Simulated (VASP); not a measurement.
# CeO2 (Fm-3m) in VASP: settings compared

CeO2 is run at these levels: PBE0, HSE06; tasks: single point.

All numbers are computed with VASP 6.6.1; they aren't measurements. Logs are shortened: lines on timing, memory, paths and dates and some standing lists are left out, and cuts for length are marked.

## (1) The cell of the first run

The structure is cubic, space group Fm-3m (No. 225). Conventional cell: a = 5.437 Å, b = 5.437 Å, c = 5.437 Å, α = 90.00°, β = 90.00°, γ = 90.00°. Within 3.1 Å of Ce (site symmetry m-3m) lie 8 O at 2.35 Å. Within 3.1 Å of O (site symmetry -43m) lie 4 Ce at 2.35 Å and 6 O at 2.72 Å.

## (2) Single point, PBE0

File POSCAR:

```
CeO2
1.0
    0.0000000000      2.7186496227      2.7186496227
    2.7186496227      0.0000000000      2.7186496227
    2.7186496227      2.7186496227      0.0000000000
Ce O
1 2
Direct
    0.0000000000      0.0000000000      0.0000000000
    0.2500000000      0.2500000000      0.2500000000
    0.7500000000      0.7500000000      0.7500000000
```

File INCAR.step1:

```
ALGO = Normal ; EDIFF = 1E-5
ENCUT = 520 ; GGA = PE
GGA_COMPAT = False ; ISIF = 2
ISMEAR = 0 ; LASPH = True
LMAXMIX = 6 ; LREAL = False
LWAVE = True ; NBANDS = 19
NELM = 200 ; PREC = Accurate
SIGMA = 0.01
```

File INCAR.step2:

```
AEXX = 0.25 ; ALGO = Normal
EDIFF = 1E-6 ; ENCUT = 520
GGA = PE ; GGA_COMPAT = False
ISIF = 2 ; ISMEAR = 0
ISTART = 1 ; LASPH = True
LCHARG = True ; LELF = True
LHFCALC = True ; LMAXMIX = 6
LREAL = False ; LVHAR = True
LWAVE = False ; NBANDS = 19
NELM = 200 ; PREC = Accurate
PRECFOCK = Normal ; SIGMA = 0.01
```

File KPOINTS:

```
k-points
0
Gamma
  6 6 6
```

Potentials or basis: VASP PAW PBE potentials, release 64 (Ce, O).

The run is started by

```console
> cat potpaw_PBE.64/Ce/POTCAR potpaw_PBE.64/O/POTCAR > POTCAR
> cp INCAR.step1 INCAR
> mpirun -np 1 vasp_std > vasp.out
> cp INCAR.step2 INCAR
> mpirun -np 1 vasp_std > vasp.out
```

OUTCAR:

```text
AEXX = 0.25
   EDIFF = 1E-6
   ENCUT = 520
   GGA = PE
   ISIF = 2
   ISMEAR = 0
   ISTART = 1
   LASPH = True
   LHFCALC = True
   LREAL = False
   NELM = 200
   PREC = Accurate
   PRECFOCK = Normal

 ion  position               nearest neighbor table
   1  0.000  0.000  0.000-   2 2.35   3 2.35   3 2.35   3 2.35   3 2.35   2 2.35   2 2.35   2 2.35

   2  0.250  0.250  0.250-   1 2.35   1 2.35   1 2.35   1 2.35
   3  0.750  0.750  0.750-   1 2.35   1 2.35   1 2.35   1 2.35

  LATTYP: Found a face centered cubic cell.
 ALAT       =     5.4372992454

  Lattice vectors:

 A1 = (   0.0000000000,   2.7186496227,   2.7186496227)
 A2 = (   2.7186496227,   0.0000000000,   2.7186496227)
 A3 = (   2.7186496227,   2.7186496227,   0.0000000000)

Analysis of symmetry for initial positions (statically):
=====================================================================
 Subroutine PRICEL returns:
 Original cell was already a primitive cell.

 Routine SETGRP: Setting up the symmetry group for a
 face centered cubic supercell.

 Subroutine GETGRP returns: Found 48 space group operations
 (whereof 48 operations were pure point group operations)
 out of a pool of 48 trial point group operations.

The static configuration has the point symmetry O_h .

Analysis of symmetry for dynamics (positions and initial velocities):
=====================================================================
 Subroutine PRICEL returns:
 Original cell was already a primitive cell.

 Routine SETGRP: Setting up the symmetry group for a
 face centered cubic supercell.

 Subroutine GETGRP returns: Found 48 space group operations
 (whereof 48 operations were pure point group operations)
 out of a pool of 48 trial point group operations.

The dynamic configuration has the point symmetry O_h .

 Subroutine INISYM returns: Found 48 space group operations
 (whereof 48 operations are pure point group operations),
 and found     1 'primitive' translations

----------------------------------------------------------------------------------------

                                     Primitive cell

  volume of cell :      40.1874

  direct lattice vectors                    reciprocal lattice vectors
     0.000000000  2.718649623  2.718649623    -0.183914836  0.183914836  0.183914836
     2.718649623  0.000000000  2.718649623     0.183914836 -0.183914836  0.183914836
     2.718649623  2.718649623  0.000000000     0.183914836  0.183914836 -0.183914836
[... 84 lines left out ...]
   ISYM   =      3    0-nonsym 1-usesym 2-fastsym
   POTIM  = 0.5000    time-step for ionic-motion
   TEBEG  =    0.0;   TEEND  =   0.0 temperature during run
   PSTRESS=    0.0 pullay stress
   NELECT =      24.0000    total number of electrons
   NUPDOWN=      -1.0000    fix difference up-down
   EMIN   =  10.00;   EMAX   =-10.00  energy-range for DOS
   EFERMI =   0.00;   METHOD = LEGACY
   ISMEAR =     0;   SIGMA  =   0.01  broadening in eV -4-tet -1-fermi 0-gaus
   EFERMI_NEDOS =   21; number of points for ismear=-14 and -15
   IALGO  =     38    algorithm
   IMIX   =      1    mixing-type and parameters
     AMIX     =   0.40;   BMIX     =  1.00
     AMIX_MAG =   1.60;   BMIX_MAG =  1.00
  volume/ion in A,a.u.               =      13.40        90.40
  Fermi-wavevector in a.u.,A,eV,Ry     =   1.378633  2.605239 25.859627  1.900629
  Thomas-Fermi vector in A             =   2.503677
   LORBIT       =      0    0 simple, 1 ext, 2 COOP (PROOUT), +10 PAW based schemes
   GGA     = PE    functional components
   LHFCALC =     T    Hartree Fock is set to
   PRECFOCK=normal    Normal, Fast or Accurate (Low or Medium for compatibility)
   ENCUT4O =  -1.0   cutoff for four orbital integrals eV
   NKREDX  =     1    reduce k-point grid by
   NKREDY  =     1    reduce k-point grid by
   NKREDZ  =     1    reduce k-point grid by
   AEXX    =    0.2500 exact exchange contribution
   HFSCREEN=    0.0000 screening length (either q_TF or 0.3 A-1)
   HFSCREENC=   0.0000 screening length for correlation (either q_TF or 0.3 A-1)
   ENCUTFOCK=  -1.0 apply spherical cutoff to Coloumb kernel
   IVDW    =     0    specifies the selected vdW correction
   LEPSILON=     F    determine dielectric tensor
   LRPA    =     F    only Hartree local field effects (RPA)
 non-spin polarized calculation
 Gauss-broadening in eV      SIGMA  =   0.01
  energy-cutoff  :      520.00
  volume of cell :       40.19
 maximum number of plane-waves:      1106
 NGX is ok and might be reduce to    30

 number of electron      23.9999991 magnetization

 Free energy of the ion-electron system (eV)
  ---------------------------------------------------
  ext. energy  EPLUGINS =         0.00000000
  ---------------------------------------------------
  free energy    TOTEN  =       -34.03288940 eV

  energy without entropy =      -34.03288940  energy(sigma->0) =      -34.03288940

 E-fermi :   3.9844     XC(G=0):  -8.8595

 val. band max:        3.8569988964   @ k =   0.5000   0.3333   0.1667
 cond. band min:       8.2454913937   @ k =   0.5000   0.0000   0.0000
 fundamental gap:      4.3884924973
 Fermi energy:         3.9844267814

 k-point     1 :       0.0000    0.0000    0.0000
  band No.  band energies     occupation
      1     -31.4421      2.00000
      2     -13.9884      2.00000
      3     -12.9318      2.00000
      4     -12.2506      2.00000
      5     -12.2506      2.00000
      6     -12.2506      2.00000
[... 329 lines left out ...]
      6      -9.5959      2.00000
[... 11 lines left out ...]
     18       8.9358      0.00000
     19       9.3488      0.00000

------------------------ aborting loop because EDIFF is reached ----------------------------------------

  FORCE on cell =-STRESS in cart. coord.  units (eV):
  Direction    XX          YY          ZZ          XY          YZ          ZX
  --------------------------------------------------------------------------------------
  -------------------------------------------------------------------------------------
  Total       -1.1572245     -1.1572245     -1.1572245     -0.0000000     -0.0000000     -0.0000000
  in kB      -46.1358449    -46.1358449    -46.1358449     -0.0000000     -0.0000000     -0.0000000
  external PRESSURE =     -46.1358449 kB  Pullay stress =       0.0000000 kB

 VOLUME and BASIS-vectors are now :
 -----------------------------------------------------------------------------
  energy-cutoff  :      520.00
  volume of cell :       40.19
      direct lattice vectors                 reciprocal lattice vectors
     0.000000000  2.718649623  2.718649623    -0.183914836  0.183914836  0.183914836
     2.718649623  0.000000000  2.718649623     0.183914836 -0.183914836  0.183914836
     2.718649623  2.718649623  0.000000000     0.183914836  0.183914836 -0.183914836

 POSITION                                       TOTAL-FORCE (eV/Angst)
 -----------------------------------------------------------------------------------
      0.00000      0.00000      0.00000        -0.000000      0.000000     -0.000000
      1.35932      1.35932      1.35932         0.000000      0.000000     -0.000000
      4.07797      4.07797      4.07797        -0.000000     -0.000000      0.000000
 -----------------------------------------------------------------------------------
    total drift:                               -0.000001      0.000001      0.000000

  FREE ENERGIE OF THE ION-ELECTRON SYSTEM (eV)
  ---------------------------------------------------
  free  energy   TOTEN  =       -34.0328893959 eV

  energy  without entropy=      -34.0328893959  energy(sigma->0) =      -34.03288940
```

OSZICAR.step1:

```text
N       E                     dE             d eps       ncg     rms          rms(c)
DAV:   1     0.218774842875E+03    0.21877E+03   -0.11464E+04   632   0.169E+03
DAV:   2     0.723118596607E+01   -0.21154E+03   -0.18362E+03   775   0.285E+02
DAV:   3    -0.303648168400E+02   -0.37596E+02   -0.34509E+02   747   0.140E+02
DAV:   4    -0.317473197903E+02   -0.13825E+01   -0.13813E+01   863   0.253E+01
DAV:   5    -0.318176305774E+02   -0.70311E-01   -0.70293E-01  1033   0.443E+00    0.302E+01
DAV:   6    -0.298806651908E+02    0.19370E+01   -0.62393E+01   803   0.500E+01    0.281E+01
DAV:   7    -0.284614864317E+02    0.14192E+01   -0.48853E+01   933   0.102E+02    0.201E+01
DAV:   8    -0.275563048650E+02    0.90518E+00   -0.27587E+00   811   0.124E+01    0.141E+01
DAV:   9    -0.262678736983E+02    0.12884E+01   -0.41997E+00   827   0.198E+01    0.352E+00
DAV:  10    -0.262535284309E+02    0.14345E-01   -0.33055E-01   880   0.423E+00    0.113E+00
DAV:  11    -0.262328038254E+02    0.20725E-01   -0.99043E-02   738   0.435E+00    0.278E+00
DAV:  12    -0.262313803638E+02    0.14235E-02   -0.30200E-02   846   0.249E+00    0.961E-01
DAV:  13    -0.262240459114E+02    0.73345E-02   -0.68518E-02   757   0.220E+00    0.251E-01
DAV:  14    -0.262279779465E+02   -0.39320E-02   -0.84908E-03   953   0.117E+00    0.102E+00
DAV:  15    -0.262248337209E+02    0.31442E-02   -0.33715E-03   704   0.869E-01    0.413E-01
DAV:  16    -0.262242017778E+02    0.63194E-03   -0.13151E-03   913   0.456E-01    0.135E-01
DAV:  17    -0.262241856845E+02    0.16093E-04   -0.11049E-04   827   0.792E-02    0.888E-02
DAV:  18    -0.262241766271E+02    0.90575E-05   -0.13844E-05   516   0.530E-02
   1 F= -.26224177E+02 E0= -.26224177E+02  d E =-.798899E-61
```

It took 1.6 h on 1 thread of Intel Xeon Platinum 8175M at 2.50GHz (Skylake/Cascade Lake), shared host; peak memory 0.2 GiB.

What came out:

* Free energy: -34.0329 eV
* Pressure: -4.6 GPa
* Band gap on the k mesh: 4.39 eV (least direct gap 4.52 eV)

Levels at points of the mesh, in eV from the valence-band top:
```csv
k point,band 9,band 10,band 11,band 12,band 13,band 14,band 15,band 16
"(0.00, 0.00, 0.00)",-4.14,-0.47,-0.47,-0.47,4.86,4.90,4.90,4.90
"(0.50, 0.00, 0.00)",-1.33,-1.23,-0.75,-0.75,4.39,4.69,4.69,4.91
"(0.50, 0.50, 0.00)",-1.28,-0.75,-0.75,-0.49,4.55,4.61,4.61,4.80
```

Caveat: the cell stands under tension; the PAW data sets were made with another functional, which shifts forces and pressure a little; spin-orbit coupling is left out, which moves the levels of the heavy elements. Spin polarisation is off, so any magnetic state and its effect on volume and gap are missing.

## (3) Single point, HSE06

POSCAR is that of step 2.

File INCAR.step1:

```
  PREC = Accurate
  ENCUT = 520
  EDIFF = 1E-5
  ISMEAR = 0
  SIGMA = 0.01
  LREAL = F
  LASPH = T
  NELM = 200
  ALGO = Normal
  ISIF = 2
  LWAVE = T
  LCHARG = F
  NBANDS = 19
  GGA = PE
  GGA_COMPAT = F
  LMAXMIX = 6
```

File INCAR.step2:

```
  PREC = Accurate
  ENCUT = 520
  EDIFF = 1E-6
  ISMEAR = 0
  SIGMA = 0.01
  LREAL = F
  LASPH = T
  NELM = 200
  ALGO = Normal
  ISIF = 2
  LWAVE = F
  LCHARG = F
  GGA = PE
  LHFCALC = T
  HFSCREEN = 0.2079
  PRECFOCK = Normal
  NBANDS = 19
  ISTART = 1
  GGA_COMPAT = F
  LMAXMIX = 6
```

File KPOINTS:

```
regular mesh
0
Gamma
  6 6 6
```

Potentials or basis: VASP PAW PBE potentials, release 64 (Ce, O).

The run is started by

```console
> cat potpaw_PBE.64/Ce/POTCAR potpaw_PBE.64/O/POTCAR > POTCAR
> cp INCAR.step1 INCAR
> mpirun -np 1 vasp_std > vasp.out
> cp INCAR.step2 INCAR
> mpirun -np 1 vasp_std > vasp.out
```

Run time: 51 min. Hardware: 1 thread of AMD EPYC 9R45 (Zen 5), shared host; peak memory 0.27 GiB.

It converged, with:

| Property | Result |
| --- | --- |
| Free energy | -32.1735 eV |
| Pressure | -4.7 GPa |
| Band gap on the k mesh | 3.61 eV (least direct gap 3.75 eV) |

Levels at points of the mesh, in eV from the valence-band top:
```tsv
k point	band 9	band 10	band 11	band 12	band 13	band 14	band 15	band 16
(0.00, 0.00, 0.00)	-4.11	-0.47	-0.47	-0.47	4.07	4.11	4.11	4.11
(0.50, 0.00, 0.00)	-1.32	-1.22	-0.74	-0.74	3.61	3.91	3.91	4.12
(0.50, 0.50, 0.00)	-1.27	-0.74	-0.74	-0.48	3.77	3.82	3.82	4.01
```

Caveat: the cell stands under tension; the PAW data sets were made with another functional, which shifts forces and pressure a little; spin-orbit coupling is left out, which moves the levels of the heavy elements. Spin polarisation is off, so any magnetic state and its effect on volume and gap are missing.
